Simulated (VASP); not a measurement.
# BaH4 (I4/mmm) in VASP: notebook

The runs below take BaH4 through single point, with PBE.

All numbers are computed with VASP 6.6.1; they aren't measurements. Logs are shortened: lines on timing, memory, paths and dates and some standing lists are left out, and cuts for length are marked.

### 1 The cell of the first run

It takes space group I4/mmm (No. 139, tetragonal). Conventional cell: a = 3.688 Å, b = 3.688 Å, c = 6.252 Å, α = 90.00°, β = 90.00°, γ = 90.00°. Ba (site symmetry 4/mmm) has 18 H at 2.42 to 2.69 Å within 3.2 Å. H (site symmetry -4m2) has 8 H at 2.05 to 2.61 Å and 4 Ba at 2.42 Å within 2.7 Å. Within 1.8 Å of H (site symmetry 4mm) lie 1 H at 1.35 Å.

### 2 Single point, PBE

File INCAR:

```
SYSTEM = BaH4
ALGO = Normal
EDIFF = 1E-6
ENCUT = 500
GGA = PE
GGA_COMPAT = .False.
ISIF = 2
ISMEAR = 0
LASPH = .True.
LCHARG = .True.
LELF = .True.
LREAL = .False.
LVHAR = .True.
LWAVE = .False.
NBANDS = 15
NELM = 120
PREC = Accurate
SIGMA = 0.03
```

File KPOINTS:

```
k-points
0
Gamma
  10 10 10
  0 0 0
```

File POSCAR:

```
BaH4
1.0
   -1.8441529440      1.8441529440      3.1262497788
    1.8441529440     -1.8441529440      3.1262497788
    1.8441529440      1.8441529440     -3.1262497788
Ba H
1 4
Direct
    0.0000000000      0.0000000000      0.0000000000
    0.7500000000      0.2500000000      0.5000000000
    0.2500000000      0.7500000000      0.5000000000
    0.3917049068      0.3917049068      0.0000000000
    0.6082950932      0.6082950932      0.0000000000
```

Potentials or basis: VASP PAW PBE potentials, release 64 (Ba_sv, H).

Launch:

```sh
cat potpaw_PBE.64/Ba_sv/POTCAR potpaw_PBE.64/H/POTCAR > POTCAR
mpirun -np 1 vasp_std > vasp.out
```

OUTCAR:

```text
SYSTEM = BaH4
   EDIFF = 1E-6
   ENCUT = 500
   GGA = PE
   ISIF = 2
   ISMEAR = 0
   LASPH = .True.
   LREAL = .False.
   NELM = 120
   PREC = Accurate

 ion  position               nearest neighbor table
   1  0.000  0.000  0.000-   2 2.42   3 2.42   2 2.42   3 2.42   2 2.42   3 2.42   2 2.42   3 2.42
                             4 2.45   5 2.45   5 2.69   5 2.69   5 2.69   4 2.69   5 2.69   4 2.69
   2  0.750  0.250  0.500-   1 2.42   1 2.42   1 2.42   1 2.42
   3  0.250  0.750  0.500-   1 2.42   1 2.42   1 2.42   1 2.42
   4  0.392  0.392  0.000-   1 2.45   1 2.69   1 2.69   1 2.69   1 2.69
   5  0.608  0.608  0.000-   1 2.45   1 2.69   1 2.69   1 2.69   1 2.69

  LATTYP: Found a body centered tetragonal cell.
 ALAT       =     3.6883058880
 C/A-ratio  =     1.6952226164

  Lattice vectors:

 A1 = (  -1.8441529440,   1.8441529440,   3.1262497788)
 A2 = (   1.8441529440,  -1.8441529440,   3.1262497788)
 A3 = (   1.8441529440,   1.8441529440,  -3.1262497788)

Analysis of symmetry for initial positions (statically):
=====================================================================
 Subroutine PRICEL returns:
 Original cell was already a primitive cell.

 Routine SETGRP: Setting up the symmetry group for a
 body centered tetragonal supercell.

 Subroutine GETGRP returns: Found 16 space group operations
 (whereof 16 operations were pure point group operations)
 out of a pool of 16 trial point group operations.

The static configuration has the point symmetry D_4h.

Analysis of symmetry for dynamics (positions and initial velocities):
=====================================================================
 Subroutine PRICEL returns:
 Original cell was already a primitive cell.

 Routine SETGRP: Setting up the symmetry group for a
 body centered tetragonal supercell.

 Subroutine GETGRP returns: Found 16 space group operations
 (whereof 16 operations were pure point group operations)
 out of a pool of 16 trial point group operations.

The dynamic configuration has the point symmetry D_4h.

 Subroutine INISYM returns: Found 16 space group operations
 (whereof 16 operations are pure point group operations),
 and found     1 'primitive' translations

----------------------------------------------------------------------------------------

                                     Primitive cell

  volume of cell :      42.5283

  direct lattice vectors                    reciprocal lattice vectors
    -1.844152944  1.844152944  3.126249779     0.000000000  0.271127187  0.159936037
[... 108 lines left out ...]
   EFERMI_NEDOS =   21; number of points for ismear=-14 and -15
   IALGO  =     38    algorithm
   IMIX   =      4    mixing-type and parameters
     AMIX     =   0.40;   BMIX     =  1.00
     AMIX_MAG =   1.60;   BMIX_MAG =  1.00
  volume/ion in A,a.u.               =       8.51        57.40
  Fermi-wavevector in a.u.,A,eV,Ry     =   1.130381  2.136111 17.385008  1.277762
  Thomas-Fermi vector in A             =   2.267078
   LORBIT       =      0    0 simple, 1 ext, 2 COOP (PROOUT), +10 PAW based schemes
   GGA     = PE    functional components
   LHFCALC =     F    Hartree Fock is set to
   AEXX    =    0.0000 exact exchange contribution
   IVDW    =     0    specifies the selected vdW correction
   LEPSILON=     F    determine dielectric tensor
   LRPA    =     F    only Hartree local field effects (RPA)
 non-spin polarized calculation
 Gauss-broadening in eV      SIGMA  =   0.03
  energy-cutoff  :      500.00
  volume of cell :       42.53
 maximum number of plane-waves:      1099
 NGX is ok and might be reduce to    30

 number of electron      13.9999999 magnetization

 Free energy of the ion-electron system (eV)
  ---------------------------------------------------
  ext. energy  EPLUGINS =         0.00000000
  ---------------------------------------------------
  free energy    TOTEN  =       -14.05144735 eV

  energy without entropy =      -14.05138330  energy(sigma->0) =      -14.05141532

 E-fermi :   2.6325     XC(G=0): -10.3102

 val. band max:        2.5563941673   @ k =   0.5000   0.5000  -0.0000
 cond. band min:       2.6497943660   @ k =   0.5000   0.0000  -0.0000
 fundamental gap:      0.0934001987
 Fermi energy:         2.6324916712

 k-point     1 :       0.0000    0.0000    0.0000
  band No.  band energies     occupation
      1     -23.6045      2.00000
      2      -8.2531      2.00000
      3      -8.0490      2.00000
      4      -8.0490      2.00000
      5      -4.9304      2.00000
      6       2.2442      2.00000
      7       3.0039      0.00000
      8       3.7676      0.00000
      9       5.2437      0.00000
     10       6.1843      0.00000
     11       6.1843      0.00000
     12       7.7126      0.00000
     13      10.1723      0.00000
     14      13.0860      0.00000
[... 401 lines left out ...]
      2      -9.9460      2.00000
      3      -9.3776      2.00000
      4      -8.7240      2.00000
      5      -2.7338      2.00000
      6      -0.6380      2.00000
      7       1.4777      2.00000
      8       3.6176      0.00000
      9       8.2185      0.00000
     10       9.4610      0.00000
     11      11.1802      0.00000
     12      12.1840      0.00000
     13      13.0977      0.00000
     14      13.7318      0.00000
     15      15.7136      0.00000

 [... further k-points ...]

------------------------ aborting loop because EDIFF is reached ----------------------------------------

  FORCE on cell =-STRESS in cart. coord.  units (eV):
  Direction    XX          YY          ZZ          XY          YZ          ZX
  --------------------------------------------------------------------------------------
  -------------------------------------------------------------------------------------
  Total        5.2655761      5.2655761      5.6571412      0.0000000     -0.0000000      0.0000000
  in kB      198.3713461    198.3713461    213.1228743      0.0000000     -0.0000000      0.0000000
  external PRESSURE =     203.2885222 kB  Pullay stress =       0.0000000 kB

 VOLUME and BASIS-vectors are now :
 -----------------------------------------------------------------------------
  energy-cutoff  :      500.00
  volume of cell :       42.53
      direct lattice vectors                 reciprocal lattice vectors
    -1.844152944  1.844152944  3.126249779     0.000000000  0.271127187  0.159936037
     1.844152944 -1.844152944  3.126249779     0.271127187  0.000000000  0.159936037
     1.844152944  1.844152944 -3.126249779     0.271127187  0.271127187  0.000000000

 POSITION                                       TOTAL-FORCE (eV/Angst)
 -----------------------------------------------------------------------------------
      0.00000      0.00000      0.00000         0.000000      0.000000      0.000000
      0.00000      1.84415      1.56312         0.000000      0.000000      0.000000
      1.84415      0.00000      1.56312         0.000000      0.000000      0.000000
      0.00000      0.00000      2.44913         0.000000      0.000000      2.334173
      0.00000      0.00000      3.80336        -0.000000     -0.000000     -2.334173
 -----------------------------------------------------------------------------------
    total drift:                                0.000000     -0.000000     -0.000000

  FREE ENERGIE OF THE ION-ELECTRON SYSTEM (eV)
  ---------------------------------------------------
  free  energy   TOTEN  =       -14.0514473460 eV

  energy  without entropy=      -14.0513833015  energy(sigma->0) =      -14.05141532
```

OSZICAR:

```text
N       E                     dE             d eps       ncg     rms          rms(c)
DAV:   1     0.458684043759E+02    0.45868E+02   -0.63072E+03  3060   0.824E+02
DAV:   2    -0.122707553376E+02   -0.58139E+02   -0.53578E+02  4222   0.155E+02
DAV:   3    -0.146280676489E+02   -0.23573E+01   -0.23442E+01  3961   0.282E+01
DAV:   4    -0.146535361910E+02   -0.25469E-01   -0.25466E-01  3658   0.301E+00
DAV:   5    -0.146540530801E+02   -0.51689E-03   -0.51689E-03  3814   0.340E-01    0.984E+00
DAV:   6    -0.141592916325E+02    0.49476E+00   -0.46408E-01  3466   0.365E+00    0.564E+00
DAV:   7    -0.140519644163E+02    0.10733E+00   -0.39252E-01  3683   0.356E+00    0.115E+00
DAV:   8    -0.140517456194E+02    0.21880E-03   -0.36819E-02  3361   0.110E+00    0.142E-01
DAV:   9    -0.140513832549E+02    0.36236E-03   -0.31950E-03  3536   0.288E-01    0.882E-02
DAV:  10    -0.140514587776E+02   -0.75523E-04   -0.22519E-04  3529   0.125E-01    0.366E-02
DAV:  11    -0.140514490531E+02    0.97244E-05   -0.13289E-04  3739   0.559E-02    0.672E-03
DAV:  12    -0.140514472843E+02    0.17688E-05   -0.73437E-06  3557   0.196E-02    0.341E-03
DAV:  13    -0.140514473460E+02   -0.61687E-07   -0.33409E-07  1789   0.545E-03
   1 F= -.14051447E+02 E0= -.14051415E+02  d E =-.640445E-04
```

Wall time 59 s (1 thread of Intel Xeon 8481C, shared host); peak memory 0.21 GiB.

Results:

```yaml
Free_energy: -14.0514 eV
Pressure: 20.3 GPa
Largest_force: 2.334 eV/Å
Band_gap_on_the_k_mesh: zero (bands 7 and 8 overlap by 0.98 eV)
```

Forces on the atoms (eV/Å):
```
Ba   0.000  0.000  0.000
H    0.000  0.000  0.000
H    0.000  0.000  0.000
H    0.000  0.000  2.334
H    0.000  0.000 -2.334
```

Stress tensor (GPa, compression positive):
```
19.84  0.00  0.00
 0.00 19.84  0.00
 0.00  0.00 21.31
```

Caveat: the cell stands under pressure; spin-orbit coupling is left out, which moves the levels of the heavy elements; forces of over 1 eV/Å act on the atoms, so gaps and moduli don't describe the material at rest.

### 3 Single point, PBE

File INCAR:

```
  PREC = Accurate
  ENCUT = 500
  EDIFF = 1E-6
  ISMEAR = 0
  SIGMA = 0.03
  LREAL = False
  LASPH = True
  NELM = 120
  ALGO = Normal
  ISIF = 2
  LWAVE = False
  LCHARG = False
  GGA = PE
  NBANDS = 15
  GGA_COMPAT = False
```

File KPOINTS:

```
regular mesh
0
Gamma
  10 10 10
```

Changes to POSCAR since step 2:

```diff
@@ -11,3 +11,3 @@
     0.2500000000      0.7500000000      0.5000000000
-    0.3917049068      0.3917049068      0.0000000000
-    0.6082950932      0.6082950932      0.0000000000
+    0.3813090644      0.3813090644      0.0000000000
+    0.6186909356      0.6186909356      0.0000000000
```

Potentials or basis: VASP PAW PBE potentials, release 64 (Ba_sv, H).

Launch:

```sh
cat potpaw_PBE.64/Ba_sv/POTCAR potpaw_PBE.64/H/POTCAR > POTCAR
mpirun -np 1 vasp_std > vasp.out
```

Run time: 54 s. Hardware: 1 thread of Intel Xeon 8481C, shared host; peak memory 0.21 GiB.

Results (log left out):

```
Free energy            : -13.7706 eV
Pressure               : 20.2 GPa
Largest force          : 1.974 eV/Å
Band gap on the k mesh : zero (bands 7 and 8 overlap by 1.73 eV)
```

Forces on the atoms (eV/Å):
```
Ba   0.000  0.000  0.000
H    0.000  0.000  0.000
H    0.000  0.000  0.000
H    0.000  0.000  1.974
H    0.000  0.000 -1.974
```

Stress tensor (GPa, compression positive):
```
18.03  0.00  0.00
 0.00 18.03  0.00
 0.00  0.00 24.56
```

Levels at points of the mesh, in eV from the Fermi level:
```tsv
k point	band 4	band 5	band 6	band 7	band 8	band 9	band 10	band 11
(0.00, 0.00, 0.00)	-10.50	-7.27	-0.32	0.88	1.07	2.79	3.65	3.65
(0.50, 0.00, 0.00)	-10.52	-4.59	-3.24	0.15	0.38	3.65	5.98	7.75
(0.50, 0.50, 0.00)	-11.26	-5.93	-3.83	0.00	0.86	6.77	7.06	9.56
(0.50, 0.50, 0.50)	-10.87	-5.65	-2.67	-1.36	5.91	8.52	8.52	8.88
```

Caveat: the stress differs along the axes, from 18 to 25 GPa; spin-orbit coupling is left out, which moves the levels of the heavy elements; forces of over 1 eV/Å act on the atoms, so gaps and moduli don't describe the material at rest.

The gap in the log of VASP goes by the Fermi energy; the results here count the filled bands.